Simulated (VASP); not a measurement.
# Si (Amm2) in VASP: single point with PBE+D3(BJ)

Aim: the single point of Si with PBE+D3(BJ).

All numbers are computed with VASP 6.6.1; they aren't measurements. Logs are shortened: lines on timing, memory, paths and dates and some standing lists are left out, and cuts for length are marked.

**1. The cell of the first run**

It takes space group Amm2 (No. 38, orthorhombic). Conventional cell: a = 9.463 Å, b = 9.463 Å, c = 3.861 Å, α = 90.00°, β = 90.00°, γ = 90.00°. Si (site symmetry m) has 4 Si at 2.33 to 2.40 Å within 3.1 Å. Within 3.1 Å of Si (site symmetry m) lie 4 Si at 2.33 to 2.44 Å. Within 3.1 Å of Si (site symmetry m) lie 4 Si at 2.36 to 2.40 Å. Within 3.1 Å of Si (site symmetry m) lie 4 Si at 2.36 to 2.44 Å.

**2. Single point, PBE+D3(BJ)**

Contents of INCAR:

```
SYSTEM = Si
ALGO = Normal
EDIFF = 1E-6
ENCUT = 500
GGA = PE
GGA_COMPAT = .False.
ISIF = 2
ISMEAR = 0
IVDW = 12
LASPH = .True.
LCHARG = .False.
LREAL = .False.
LWAVE = .False.
NBANDS = 26
NELM = 120
PREC = Accurate
SIGMA = 0.05
```

Contents of KPOINTS:

```
k-points
0
Gamma
  10 10 4
  0 0 0
```

Contents of POSCAR:

```
Si
1.0
    0.0000000000      0.0000000000      3.8608359371
    3.3455832253     -3.3455832253     -1.9304179686
    6.6911664507      6.6911664507      0.0000000000
Si
8
Direct
   -0.0445817808      0.0000000000      0.1786105076
    0.4634594526      0.0000000000      0.6786105076
    0.4634594526      0.0000000000      0.3213894924
   -0.0445817808      0.0000000000      0.8213894924
    0.8178151369      0.6427789847      0.0000000000
    0.4060861760      0.6427789847      0.5000000000
    0.1750361522      0.3572210153      0.0000000000
    0.7633071913      0.3572210153      0.5000000000
```

Potentials or basis: VASP PAW PBE potentials, release 64 (Si).

The run is started by

```bash
$ cat potpaw_PBE.64/Si/POTCAR > POTCAR
$ mpirun -np 1 vasp_std > vasp.out
```

OUTCAR:

```text
SYSTEM = Si
   EDIFF = 1E-6
   ENCUT = 500
   GGA = PE
   ISIF = 2
   ISMEAR = 0
   IVDW = 12
   LASPH = .True.
   LREAL = .False.
   NELM = 120
   PREC = Accurate
 IVDW          = 12

 ion  position               nearest neighbor table
   1  0.955  0.000  0.179-   3 2.33   3 2.38   7 2.40   5 2.40
   2  0.463  0.000  0.679-   4 2.33   4 2.38   8 2.44   6 2.44
   3  0.463  0.000  0.321-   1 2.33   1 2.38   8 2.44   6 2.44
   4  0.955  0.000  0.821-   2 2.33   2 2.38   7 2.40   5 2.40
   5  0.818  0.643  0.000-   7 2.36   7 2.36   1 2.40   4 2.40
   6  0.406  0.643  0.500-   8 2.36   8 2.36   2 2.44   3 2.44
   7  0.175  0.357  0.000-   5 2.36   5 2.36   4 2.40   1 2.40
   8  0.763  0.357  0.500-   6 2.36   6 2.36   3 2.44   2 2.44

  LATTYP: Found a base centered orthorhombic cell.
 ALAT       =     3.8608359371
 B/A-ratio  =     2.4509558284
 C/A-ratio  =     2.4509558284

  Lattice vectors:

 A1 = (  -3.3455832253,   3.3455832253,   1.9304179686)
 A2 = (   3.3455832253,  -3.3455832253,   1.9304179685)
 A3 = (   6.6911664507,   6.6911664507,   0.0000000000)

Analysis of symmetry for initial positions (statically):
=====================================================================
 Subroutine PRICEL returns:
 Original cell was already a primitive cell.

 Routine SETGRP: Setting up the symmetry group for a
 base centered orthorhombic supercell.

 Subroutine GETGRP returns: Found  4 space group operations
 (whereof  4 operations were pure point group operations)
 out of a pool of  8 trial point group operations.

The static configuration has the point symmetry C_2v.

Analysis of symmetry for dynamics (positions and initial velocities):
=====================================================================
 Subroutine PRICEL returns:
 Original cell was already a primitive cell.

 Routine SETGRP: Setting up the symmetry group for a
 base centered orthorhombic supercell.

 Subroutine GETGRP returns: Found  4 space group operations
 (whereof  4 operations were pure point group operations)
 out of a pool of  8 trial point group operations.

The dynamic configuration has the point symmetry C_2v.

 Subroutine INISYM returns: Found  4 space group operations
 (whereof  4 operations are pure point group operations),
 and found     1 'primitive' translations

----------------------------------------------------------------------------------------

                                     Primitive cell

  volume of cell :     172.8562

  direct lattice vectors                    reciprocal lattice vectors
     0.000000000  0.000000000  3.860835937     0.074725387 -0.074725387  0.259011265
     3.345583225 -3.345583225 -1.930417969     0.149450773 -0.149450773  0.000000000
     6.691166451  6.691166451  0.000000000     0.074725387  0.074725387  0.000000000

  length of vectors
     3.860835937  5.110026200  9.462738343     0.279740241  0.211355310  0.105677655

  position of ions in fractional coordinates (direct lattice)
     0.955418219  0.000000000  0.178610508
     0.463459453  0.000000000  0.678610508
     0.463459453  0.000000000  0.321389492
     0.955418219  0.000000000  0.821389492
     0.817815137  0.642778985  0.000000000
     0.406086176  0.642778985  0.500000000
     0.175036152  0.357221015  0.000000000
     0.763307191  0.357221015  0.500000000

  ion indices of the primitive-cell ions
   primitive index   ion index
                 1           1
                 2           2
                 3           3
                 4           4
                 5           5
                 6           6
                 7           7
                 8           8

----------------------------------------------------------------------------------------

 KPOINTS: k-points

Automatic generation of k-mesh.
 Grid dimensions read from file:
 generate k-points for:   10   10    4

 Generating k-lattice:

  Cartesian coordinates                     Fractional coordinates (reciprocal lattice)
     0.007472539 -0.007472539  0.025901126     0.100000000 -0.000000000  0.000000000
     0.014945077 -0.014945077  0.000000000     0.000000000  0.100000000  0.000000000
     0.018681347  0.018681347  0.000000000     0.000000000  0.000000000  0.250000000

  Length of vectors
     0.027974024  0.021135531  0.026419414

  Shift w.r.t. Gamma in fractional coordinates (k-lattice)
     0.000000000  0.000000000  0.000000000

 Subroutine IBZKPT returns following result:
 ===========================================

 Found     93 irreducible k-points:

 Following reciprocal coordinates:
            Coordinates               Weight
  0.000000  0.000000  0.000000      1.000000
  0.100000  0.000000  0.000000      4.000000
  0.200000  0.000000  0.000000      4.000000
  0.300000  0.000000  0.000000      4.000000
  0.400000  0.000000  0.000000      4.000000
  0.500000  0.000000  0.000000      2.000000
[... 16 lines left out ...]
  0.000000  0.300000  0.000000      2.000000
  0.100000  0.300000  0.000000      4.000000
 [... further k-points ...]
   k-points           NKPTS =     93   k-points in BZ     NKDIM =     93   number of bands    NBANDS=     26
   number of dos      NEDOS =    301   number of ions     NIONS =      8
   total plane-waves  NPLWV =  78400
   dimension x,y,z NGX =    28 NGY =   40 NGZ =   70
   dimension x,y,z NGXF=    56 NGYF=   80 NGZF=  140
   ions per type =               8
   NGX,Y,Z   is equivalent  to a cutoff of  12.06, 13.01, 12.30 a.u.
   NGXF,Y,Z  is equivalent  to a cutoff of  24.11, 26.03, 24.60 a.u.
 SYSTEM =  Si
   PREC   = accura    normal or accurate (medium, high low for compatibility)
   ISTART =      0    job   : 0-new  1-cont  2-samecut
   ICHARG =      2    charge: 1-file 2-atom 10-const
   ISPIN  =      1    spin polarized calculation?
   LNONCOLLINEAR =      F non collinear calculations
   LSORBIT =      F    spin-orbit coupling
   LASPH  =      T    aspherical Exc in radial PAW
   ENCUT  =  500.0 eV  36.75 Ry    6.06 a.u.   7.04  9.32 17.25*2*pi/ulx,y,z
   NELM   =    120;   NELMIN=  2; NELMDL= -5     # of ELM steps
   EDIFF  = 0.1E-05   stopping-criterion for ELM
   LREAL  =      F    real-space projection
   EDIFFG = 0.1E-04   stopping-criterion for IOM
   NSW    =      0    number of steps for IOM
   IBRION =     -1    ionic relax: 0-MD 1-quasi-New 2-CG
   NFREE  =      0    steps in history (QN), initial steepest desc. (CG)
   ISIF   =      2    stress and relaxation
   ISYM   =      2    0-nonsym 1-usesym 2-fastsym
   POTIM  = 0.5000    time-step for ionic-motion
   TEBEG  =    0.0;   TEEND  =   0.0 temperature during run
   PSTRESS=    0.0 pullay stress
   NELECT =      32.0000    total number of electrons
   NUPDOWN=      -1.0000    fix difference up-down
   EMIN   =  10.00;   EMAX   =-10.00  energy-range for DOS
   EFERMI =   0.00;   METHOD = LEGACY
   ISMEAR =     0;   SIGMA  =   0.05  broadening in eV -4-tet -1-fermi 0-gaus
   EFERMI_NEDOS =   21; number of points for ismear=-14 and -15
   IALGO  =     38    algorithm
   IMIX   =      4    mixing-type and parameters
     AMIX     =   0.40;   BMIX     =  1.00
     AMIX_MAG =   1.60;   BMIX_MAG =  1.00
  volume/ion in A,a.u.               =      21.61       145.81
  Fermi-wavevector in a.u.,A,eV,Ry     =   0.933032  1.763175 11.844531  0.870548
  Thomas-Fermi vector in A             =   2.059691
   LORBIT       =      0    0 simple, 1 ext, 2 COOP (PROOUT), +10 PAW based schemes
   GGA     = PE    functional components
   LHFCALC =     F    Hartree Fock is set to
   AEXX    =    0.0000 exact exchange contribution
   IVDW    =    12    specifies the selected vdW correction
   LEPSILON=     F    determine dielectric tensor
   LRPA    =     F    only Hartree local field effects (RPA)
 non-spin polarized calculation
 Gauss-broadening in eV      SIGMA  =   0.05
  energy-cutoff  :      500.00
  volume of cell :      172.86
 maximum number of plane-waves:      4425
   NGX = 15   NGY = 19   NGZ = 35

 number of electron      32.0000001 magnetization

 Free energy of the ion-electron system (eV)
  ---------------------------------------------------
  ext. energy  EPLUGINS =         0.00000000
  ---------------------------------------------------
  free energy    TOTEN  =       -42.24901940 eV

  energy without entropy =      -42.24866655  energy(sigma->0) =      -42.24884298

 E-fermi :   5.4163     XC(G=0):  -9.0479

 val. band max:        5.4104939903   @ k =   0.0000   0.5000   0.0000
 cond. band min:       5.4520926969   @ k =  -0.4000   0.2000   0.0000
 fundamental gap:      0.0415987066
 Fermi energy:         5.4163245648

 k-point     1 :       0.0000    0.0000    0.0000
  band No.  band energies     occupation
      1      -6.6176      2.00000
      2      -5.6162      2.00000
      3      -4.7301      2.00000
      4      -2.5164      2.00000
      5      -0.1781      2.00000
      6      -0.1704      2.00000
[... 18 lines left out ...]
     25       8.5050      0.00000
     26       9.2328      0.00000

 k-point     2 :       0.1000    0.0000    0.0000
  band No.  band energies     occupation
      1      -6.5210      2.00000
      2      -5.5278      2.00000
      3      -4.6343      2.00000
      4      -2.4819      2.00000
      5      -0.3636      2.00000
      6      -0.1728      2.00000
[... 18 lines left out ...]
     25       8.6397      0.00000
     26       8.9997      0.00000

 k-point     3 :       0.2000    0.0000    0.0000
  band No.  band energies     occupation
      1      -6.2354      2.00000
      2      -5.2721      2.00000
      3      -4.3487      2.00000
      4      -2.3801      2.00000
      5      -0.9819      2.00000
      6      -0.2805      2.00000
[... 572 lines left out ...]
 k-point    23 :       0.0000    0.3000    0.0000
  band No.  band energies     occupation
      1      -6.1450      2.00000
      2      -5.1039      2.00000
      3      -4.5716      2.00000
      4      -3.8728      2.00000
      5      -2.6120      2.00000
      6      -0.0461      2.00000
[... 18 lines left out ...]
     25       9.3392      0.00000
     26       9.6560      0.00000

 k-point    24 :       0.1000    0.3000    0.0000
  band No.  band energies     occupation
      1      -5.9088      2.00000
      2      -4.8541      2.00000
      3      -4.4449      2.00000
      4      -4.0849      2.00000
      5      -2.9642      2.00000
      6      -0.0355      2.00000
[... 18 lines left out ...]
     25       9.3804      0.00000
     26       9.7940      0.00000

 [... further k-points ...]

------------------------ aborting loop because EDIFF is reached ----------------------------------------

 Edisp (eV)   -2.29849

 E8    (eV) :    -0.9452

  FORCE on cell =-STRESS in cart. coord.  units (eV):
  Direction    XX          YY          ZZ          XY          YZ          ZX
  --------------------------------------------------------------------------------------
  -------------------------------------------------------------------------------------
  Total      -3.21597    -3.21597    -2.92454     0.07218    -0.00000     0.00000
  in kB     -29.80830   -29.80830   -27.10711     0.66901    -0.00000     0.00000
  external pressure =      -28.91 kB  Pullay stress =        0.00 kB

 VOLUME and BASIS-vectors are now :
 -----------------------------------------------------------------------------
  energy-cutoff  :      500.00
  volume of cell :      172.86
      direct lattice vectors                 reciprocal lattice vectors
     0.000000000  0.000000000  3.860835937     0.074725387 -0.074725387  0.259011265
     3.345583225 -3.345583225 -1.930417969     0.149450773 -0.149450773  0.000000000
     6.691166451  6.691166451  0.000000000     0.074725387  0.074725387  0.000000000

 POSITION                                       TOTAL-FORCE (eV/Angst)
 -----------------------------------------------------------------------------------
      1.19511      1.19511      3.68871        -0.060666     -0.060666      0.392564
      4.54070      4.54070      1.78934        -0.222967     -0.222967      0.402029
      2.15047      2.15047      1.78934         0.222967      0.222967      0.402029
      5.49605      5.49605      3.68871         0.060666      0.060666      0.392564
      2.15047     -2.15047      1.91662         0.015623     -0.015623     -0.083667
      5.49605      1.19511      0.32700         0.242691     -0.242691     -0.710926
      1.19511     -1.19511     -0.01380        -0.015623      0.015623     -0.083667
      4.54070      2.15047      2.25742        -0.242691      0.242691     -0.710926
 -----------------------------------------------------------------------------------
    total drift:                               -0.000000      0.000000     -0.000036

  FREE ENERGIE OF THE ION-ELECTRON SYSTEM (eV)
  ---------------------------------------------------
  free  energy   TOTEN  =       -44.5475046699 eV

  energy  without entropy=      -44.5471518231  energy(sigma->0) =      -44.54732825
```

Run time: 7.5 min. Hardware: 1 thread of Oxide Virtual Turin-like, shared host; peak memory 0.4 GiB.

What came out:

```yaml
Free_energy: -44.5475 eV
Pressure: -2.9 GPa
Largest_force: 0.789 eV/Å
Band_gap_on_the_k_mesh: 0.04 eV (least direct gap 0.71 eV)
Dispersion_energy_per_atom: -0.287 eV
```

Forces in eV/Å, atoms in the order of the input:
```
Si  -0.061 -0.061  0.393
Si  -0.223 -0.223  0.402
Si   0.223  0.223  0.402
Si   0.061  0.061  0.393
Si   0.016 -0.016 -0.084
Si   0.243 -0.243 -0.711
Si  -0.016  0.016 -0.084
Si  -0.243  0.243 -0.711
```

Stress tensor (GPa, compression positive):
```
-2.98  0.07  0.00
 0.07 -2.98  0.00
 0.00  0.00 -2.71
```

Levels at points of the mesh, in eV from the valence-band top:
```
           k point  band 12  band 13  band 14  band 15  band 16  band 17  band 18  band 19  band 20  band 21
(0.00, 0.00, 0.00)    -1.94    -1.71    -1.59    -1.57    -0.52     1.08     1.37     1.37     1.63     1.79
(0.50, 0.00, 0.00)    -2.56    -2.52    -2.45    -2.41    -2.14     1.13     1.49     1.69     2.03     2.11
(0.00, 0.50, 0.00)    -1.93    -1.72    -0.79    -0.02     0.00     0.71     1.41     1.76     1.91     2.63
(0.00, 0.00, 0.50)    -1.86    -1.84    -1.83    -1.66    -1.63     0.67     0.68     1.55     1.85     1.86
(0.50, 0.00, 0.50)    -3.49    -2.42    -2.30    -1.48    -1.45     0.68     0.70     1.96     2.11     2.92
(0.00, 0.50, 0.50)    -2.16    -1.22    -0.88    -0.64    -0.54     0.67     0.96     2.55     2.60     2.64
```

Caveat: three body term missing. A k mesh can miss the band edges.
